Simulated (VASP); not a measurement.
# Ti3Zn (R-3m) in VASP: a series of runs

Ti3Zn is run at these levels: LDA; tasks: single point.

Program: VASP 6.6.1. These are calculated values, not measurements. Logs are shortened: lines on timing, memory, paths and dates and some standing lists are left out, and cuts for length are marked.

## 1. The cell of the first run

The structure is trigonal, space group R-3m (No. 166). The conventional cell has a = 5.775 Å, b = 5.775 Å, c = 6.705 Å, α = 90.00°, β = 90.00°, γ = 120.00°. Within 3.7 Å of Ti (site symmetry 2/m) lie 8 Ti at 2.79 to 2.89 Å and 4 Zn at 2.79 to 2.89 Å. Zn (site symmetry -3m) has 12 Ti at 2.79 to 2.89 Å within 3.7 Å.

## 2. Single point, LDA (16.14 Å³/atom)

File INCAR:

```
PREC     = Accurate       # precision mode
ENCUT    = 520            # plane-wave cutoff, eV
EDIFF    = 1E-6           # SCF threshold, eV
ISMEAR   = 0              # smearing method
SIGMA    = 0.15           # smearing width, eV
LREAL    = False          # projectors in reciprocal space
LASPH    = True           # aspherical terms in the spheres
NELM     = 100            # most SCF steps
ALGO     = Fast           # electronic algorithm
ISIF     = 2              # what is computed and relaxed
LWAVE    = False          # write WAVECAR
LCHARG   = False          # write CHGCAR
GGA      = CA             # functional
NBANDS   = 32             # bands
```

File KPOINTS:

```
regular mesh
0
Gamma
  12 12 12
```

File POSCAR:

```
Ti3Zn
1.0
    4.0125649095     -0.0707779428     -0.0707779428
   -0.0707779428      4.0125649095     -0.0707779428
   -0.0707779428     -0.0707779428      4.0125649095
Ti Zn
3 1
Direct
    0.0000000000      0.5000000000      0.5000000000
    0.5000000000      0.0000000000      0.5000000000
    0.5000000000      0.5000000000      0.0000000000
    0.0000000000      0.0000000000      0.0000000000
```

Potentials or basis: VASP PAW LDA potentials, release 64 (Ti_sv, Zn).

Run with:

```
$ cat potpaw_LDA.64/Ti_sv/POTCAR potpaw_LDA.64/Zn/POTCAR > POTCAR
$ mpirun -np 1 vasp_std > vasp.out
```

OUTCAR:

```text
PREC = Accurate
   ENCUT = 520
   EDIFF = 1E-6
   ISMEAR = 0
   LREAL = False
   LASPH = True
   NELM = 100
   ISIF = 2
   GGA = CA

 ion  position               nearest neighbor table
   1  0.000  0.500  0.500-   2 2.79   3 2.79   4 2.79   4 2.79   3 2.79   2 2.79   4 2.89   3 2.89
                             2 2.89   3 2.89   4 2.89   2 2.89
   2  0.500  0.000  0.500-   1 2.79   3 2.79   4 2.79   3 2.79   4 2.79   1 2.79   3 2.89   3 2.89
                             1 2.89   4 2.89   4 2.89   1 2.89
   3  0.500  0.500  0.000-   1 2.79   2 2.79   4 2.79   2 2.79   1 2.79   4 2.79   4 2.89   1 2.89
                             1 2.89   4 2.89   2 2.89   2 2.89
   4  0.000  0.000  0.000-   1 2.79   2 2.79   3 2.79   1 2.79   2 2.79   3 2.79   3 2.89   1 2.89
                             2 2.89   3 2.89   2 2.89   1 2.89

  LATTYP: Found a trigonal (rhomboedric) cell.
 ALAT       =     4.0138131729
 COS(alpha) =    -0.0349452721

  Lattice vectors:

 A1 = (   4.0125649095,  -0.0707779428,  -0.0707779428)
 A2 = (  -0.0707779428,   4.0125649095,  -0.0707779428)
 A3 = (  -0.0707779428,  -0.0707779428,   4.0125649095)

Analysis of symmetry for initial positions (statically):
=====================================================================
 Subroutine PRICEL returns:
 Original cell was already a primitive cell.

 Routine SETGRP: Setting up the symmetry group for a
 trigonal (rhombohedral) supercell.

 Subroutine GETGRP returns: Found 12 space group operations
 (whereof 12 operations were pure point group operations)
 out of a pool of 12 trial point group operations.

The static configuration has the point symmetry D_3d.

Analysis of symmetry for dynamics (positions and initial velocities):
=====================================================================
 Subroutine PRICEL returns:
 Original cell was already a primitive cell.

 Routine SETGRP: Setting up the symmetry group for a
 trigonal (rhombohedral) supercell.

 Subroutine GETGRP returns: Found 12 space group operations
 (whereof 12 operations were pure point group operations)
 out of a pool of 12 trial point group operations.

The dynamic configuration has the point symmetry D_3d.

 Subroutine INISYM returns: Found 12 space group operations
 (whereof 12 operations are pure point group operations),
 and found     1 'primitive' translations

----------------------------------------------------------------------------------------

                                     Primitive cell

  volume of cell :      64.5440

  direct lattice vectors                    reciprocal lattice vectors
     4.012564909 -0.070777943 -0.070777943     0.249375118  0.004477730  0.004477730
    -0.070777943  4.012564909 -0.070777943     0.004477730  0.249375118  0.004477730
    -0.070777943 -0.070777943  4.012564909     0.004477730  0.004477730  0.249375118

  length of vectors
     4.013813173  4.013813173  4.013813173     0.249455507  0.249455507  0.249455507

  position of ions in fractional coordinates (direct lattice)
     1.000000000  0.500000000  0.500000000
     0.500000000  1.000000000  0.500000000
     0.500000000  0.500000000  1.000000000
     0.000000000  0.000000000  0.000000000

  ion indices of the primitive-cell ions
   primitive index   ion index
                 1           1
                 2           2
                 3           3
                 4           4

----------------------------------------------------------------------------------------

 KPOINTS: regular mesh

Automatic generation of k-mesh.
 Grid dimensions read from file:
 generate k-points for:   12   12   12

 Generating k-lattice:

  Cartesian coordinates                     Fractional coordinates (reciprocal lattice)
     0.020781260  0.000373144  0.000373144     0.083333333 -0.000000000 -0.000000000
     0.000373144  0.020781260  0.000373144    -0.000000000  0.083333333 -0.000000000
     0.000373144  0.000373144  0.020781260    -0.000000000 -0.000000000  0.083333333

  Length of vectors
     0.020787959  0.020787959  0.020787959

  Shift w.r.t. Gamma in fractional coordinates (k-lattice)
     0.000000000  0.000000000  0.000000000

 Subroutine IBZKPT returns following result:
 ===========================================

 Found    189 irreducible k-points:

 Following reciprocal coordinates:
            Coordinates               Weight
  0.000000  0.000000  0.000000      1.000000
  0.083333  0.000000  0.000000      6.000000
  0.166667  0.000000  0.000000      6.000000
  0.250000  0.000000  0.000000      6.000000
  0.333333  0.000000  0.000000      6.000000
  0.416667  0.000000  0.000000      6.000000
[... 16 lines left out ...]
  0.500000  0.166667  0.000000     12.000000
 -0.416667  0.166667 -0.000000     12.000000
 [... further k-points ...]
   k-points           NKPTS =    189   k-points in BZ     NKDIM =    189   number of bands    NBANDS=     32
   number of dos      NEDOS =    301   number of ions     NIONS =      4
   total plane-waves  NPLWV =  27000
   dimension x,y,z NGX =    30 NGY =   30 NGZ =   30
   dimension x,y,z NGXF=    60 NGYF=   60 NGZF=   60
   ions per type =               3   1
   NGX,Y,Z   is equivalent  to a cutoff of  12.43, 12.43, 12.43 a.u.
   NGXF,Y,Z  is equivalent  to a cutoff of  24.85, 24.85, 24.85 a.u.
 SYSTEM =  unknown system
   PREC   = accura    normal or accurate (medium, high low for compatibility)
   ISTART =      0    job   : 0-new  1-cont  2-samecut
   ICHARG =      2    charge: 1-file 2-atom 10-const
   ISPIN  =      1    spin polarized calculation?
   LNONCOLLINEAR =      F non collinear calculations
   LSORBIT =      F    spin-orbit coupling
   LASPH  =      T    aspherical Exc in radial PAW
   ENCUT  =  520.0 eV  38.22 Ry    6.18 a.u.   7.46  7.46  7.46*2*pi/ulx,y,z
   NELM   =    100;   NELMIN=  2; NELMDL= -5     # of ELM steps
   EDIFF  = 0.1E-05   stopping-criterion for ELM
   LREAL  =      F    real-space projection
[... 7 lines left out ...]
   TEBEG  =    0.0;   TEEND  =   0.0 temperature during run
   PSTRESS=    0.0 pullay stress
   NELECT =      48.0000    total number of electrons
   NUPDOWN=      -1.0000    fix difference up-down
   EMIN   =  10.00;   EMAX   =-10.00  energy-range for DOS
   EFERMI =   0.00;   METHOD = LEGACY
   ISMEAR =     0;   SIGMA  =   0.15  broadening in eV -4-tet -1-fermi 0-gaus
   EFERMI_NEDOS =   21; number of points for ismear=-14 and -15
   IALGO  =     68    algorithm
   IMIX   =      4    mixing-type and parameters
     AMIX     =   0.40;   BMIX     =  1.00
     AMIX_MAG =   1.60;   BMIX_MAG =  1.00
  volume/ion in A,a.u.               =      16.14       108.89
  Fermi-wavevector in a.u.,A,eV,Ry     =   1.483212  2.802865 29.931707  2.199918
  Thomas-Fermi vector in A             =   2.596902
   LORBIT       =      0    0 simple, 1 ext, 2 COOP (PROOUT), +10 PAW based schemes
   GGA     = CA    functional components
   LHFCALC =     F    Hartree Fock is set to
   AEXX    =    0.0000 exact exchange contribution
   IVDW    =     0    specifies the selected vdW correction
   LEPSILON=     F    determine dielectric tensor
   LRPA    =     F    only Hartree local field effects (RPA)
 non-spin polarized calculation
 RMM-DIIS sequential band-by-band and
 Gauss-broadening in eV      SIGMA  =   0.15
  energy-cutoff  :      520.00
  volume of cell :       64.54
 maximum number of plane-waves:      1761
 NGX is ok and might be reduce to    30

 number of electron      48.0000019 magnetization

 Free energy of the ion-electron system (eV)
  ---------------------------------------------------
  ext. energy  EPLUGINS =         0.00000000
  ---------------------------------------------------
  free energy    TOTEN  =       -27.98650900 eV

  energy without entropy =      -27.93927975  energy(sigma->0) =      -27.96289437

 E-fermi :   7.0085     XC(G=0): -12.0137

 val. band max:        7.0074598708   @ k =  -0.4167   0.4167   0.1667
 cond. band min:       7.0094611801   @ k =  -0.3333  -0.3333   0.1667
 fundamental gap:      0.0020013093
 Fermi energy:         7.0084794445

 k-point     1 :       0.0000    0.0000    0.0000
  band No.  band energies     occupation
      1     -48.9204      2.00000
      2     -48.7470      2.00000
      3     -48.7470      2.00000
      4     -25.7910      2.00000
      5     -25.7910      2.00000
      6     -25.7054      2.00000
[... 24 lines left out ...]
     31      10.1660      0.00000
     32      10.1660      0.00000

 k-point     2 :       0.0833    0.0000    0.0000
  band No.  band energies     occupation
      1     -48.9178      2.00000
      2     -48.7496      2.00000
      3     -48.7470      2.00000
      4     -25.7855      2.00000
      5     -25.7821      2.00000
      6     -25.7002      2.00000
[... 24 lines left out ...]
     31      10.1062      0.00000
     32      10.1652      0.00000

 k-point     3 :       0.1667    0.0000    0.0000
  band No.  band energies     occupation
      1     -48.9102      2.00000
      2     -48.7572      2.00000
      3     -48.7469      2.00000
      4     -25.7698      2.00000
      5     -25.7560      2.00000
      6     -25.6848      2.00000
[... 24 lines left out ...]
     31       9.9198      0.00000
     32      10.1548      0.00000

 k-point     4 :       0.2500    0.0000    0.0000
  band No.  band energies     occupation
      1     -48.8983      2.00000
      2     -48.7691      2.00000
      3     -48.7467      2.00000
      4     -25.7465      2.00000
      5     -25.7152      2.00000
      6     -25.6605      2.00000
[... 654 lines left out ...]
     31       9.3650      0.00000
     32       9.7080      0.00000

 k-point    23 :       0.5000    0.1667    0.0000
  band No.  band energies     occupation
      1     -48.8550      2.00000
      2     -48.8046      2.00000
      3     -48.7538      2.00000
      4     -25.6762      2.00000
      5     -25.6347      2.00000
      6     -25.6005      2.00000
[... 24 lines left out ...]
     31       9.3142      0.00000
     32       9.6164      0.00000

 k-point    24 :      -0.4167    0.1667   -0.0000
  band No.  band energies     occupation
      1     -48.8641      2.00000
      2     -48.7954      2.00000
      3     -48.7540      2.00000
      4     -25.7072      2.00000
      5     -25.6471      2.00000
      6     -25.5910      2.00000
[... 24 lines left out ...]
     31       9.4252      0.00000
     32       9.7317      0.00000

 [... further k-points ...]

------------------------ aborting loop because EDIFF is reached ----------------------------------------

  FORCE on cell =-STRESS in cart. coord.  units (eV):
  Direction    XX          YY          ZZ          XY          YZ          ZX
  --------------------------------------------------------------------------------------
  -------------------------------------------------------------------------------------
  Total       -3.2979044     -3.2979044     -3.2979044      0.7174283      0.7174283      0.7174283
  in kB      -81.8639624    -81.8639624    -81.8639624     17.8087415     17.8087415     17.8087415
  external PRESSURE =     -81.8639624 kB  Pullay stress =       0.0000000 kB

 VOLUME and BASIS-vectors are now :
 -----------------------------------------------------------------------------
  energy-cutoff  :      520.00
  volume of cell :       64.54
      direct lattice vectors                 reciprocal lattice vectors
     4.012564909 -0.070777943 -0.070777943     0.249375118  0.004477730  0.004477730
    -0.070777943  4.012564909 -0.070777943     0.004477730  0.249375118  0.004477730
    -0.070777943 -0.070777943  4.012564909     0.004477730  0.004477730  0.249375118

 POSITION                                       TOTAL-FORCE (eV/Angst)
 -----------------------------------------------------------------------------------
     -0.07078      1.97089      1.97089         0.000000     -0.000000      0.000000
      1.97089     -0.07078      1.97089         0.000000      0.000000      0.000000
      1.97089      1.97089     -0.07078        -0.000000     -0.000000     -0.000000
      0.00000      0.00000      0.00000         0.000000      0.000000      0.000000
 -----------------------------------------------------------------------------------
    total drift:                                0.000000      0.000000     -0.000000

  FREE ENERGIE OF THE ION-ELECTRON SYSTEM (eV)
  ---------------------------------------------------
  free  energy   TOTEN  =       -27.9865089998 eV

  energy  without entropy=      -27.9392797495  energy(sigma->0) =      -27.96289437
```

It took 8.2 min on 1 thread of Intel Xeon 6975P-C (Granite Rapids), shared host; peak memory 0.4 GiB.

What came out:

```
Free energy            : -27.9865 eV
Pressure               : -8.2 GPa
Band gap on the k mesh : zero (bands 24 and 25 overlap by 0.35 eV)
```

Levels at points of the mesh, in eV from the Fermi level:
```
           k point  band 20  band 21  band 22  band 23  band 24  band 25  band 26  band 27  band 28  band 29
(0.00, 0.00, 0.00)    -1.05    -1.05    -1.00    -1.00    -0.79     1.96     1.96     1.96     2.07     2.07
(0.50, 0.00, 0.00)    -1.83    -0.96    -0.79    -0.64     0.22     0.70     0.72     1.13     1.51     1.73
(0.50, 0.50, 0.00)    -2.55    -1.25    -1.08    -0.29    -0.22     0.04     0.88     0.92     1.56     1.74
(0.50, 0.50, 0.50)    -1.68    -1.46    -0.39    -0.39    -0.07     0.48     0.87     0.87     1.20     1.87
```

Caveat: the cell stands under tension.

(Continued in part 2 of 2.)
